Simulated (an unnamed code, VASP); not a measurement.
Ir: VASP beside the unnamed code

INCAR

```
SYSTEM = Ir
PREC = Accurate
ENCUT = 500
EDIFF = 1E-6
ISMEAR = -1
SIGMA = 0.1
LREAL = .FALSE.
LASPH = .TRUE.
NELM = 120
ALGO = Normal
ISIF = 2
LWAVE = .FALSE.
LCHARG = .FALSE.
GGA = CA
NBANDS = 10
GGA_COMPAT = .FALSE.
```

The input KPOINTS:

```
Automatic mesh
0
G
  23 23 23
  0 0 0
```

POSCAR

```
Ir
1.0
    0.0000000000      1.9060927673      1.9060927673
    1.9060927673      0.0000000000      1.9060927673
    1.9060927673      1.9060927673      0.0000000000
Ir
1
Direct
    0.0000000000      0.0000000000      0.0000000000
```

Input for the unnamed code:

```yaml
crystal:
  lattice:
    - [0.0, 1.9060927673, 1.9060927673]
    - [1.9060927673, 0.0, 1.9060927673]
    - [1.9060927673, 1.9060927673, 0.0]
  atoms:
    - { symbol: Ir, position: [0.0, 0.0, 0.0] }
hamiltonian:
  xc: lda
  pseudopotentials:
    kind: paw
    paw:
      Ir: "pseudopotentials/Ir.paw"
basis:
  ecutwfc: 420
  fft_grid_basis: typed
kpoints:
  mp_grid: { grid: [23, 23, 23], shift: [0, 0, 0] }
magnetization:
  spin_polarized: false
scf:
  occupations: { method: fermi_dirac, width: 0.1 }
output:
  stress: true
```

Alike in both runs: task single point; functional LDA; k mesh 23 × 23 × 23; occupations fermi-dirac, width 0.1 eV; no spin polarisation.

```csv
,VASP,unnamed code
version,VASP 6.6.1,unnamed code
potentials or method,"VASP PAW LDA potentials, release 64 (Ir), cutoff 500 eV","plane waves (420 eV) with PAW, scalar-relativistic"
valence electrons in the cell,9,17
```

The unnamed code gave:

| Property | Result |
| --- | --- |
| pressure (GPa) | -0.2 |

What did VASP give for the same quantities?

Pressure (GPa): 2.4.

LDA's correlation is that of Perdew and Zunger in VASP and of Perdew and Wang (1992) in the unnamed code. VASP's potentials hold 9 valence electrons a cell and the unnamed code's 17, so a difference there can come from the potentials and not from the codes.

Spin-orbit coupling is off throughout.
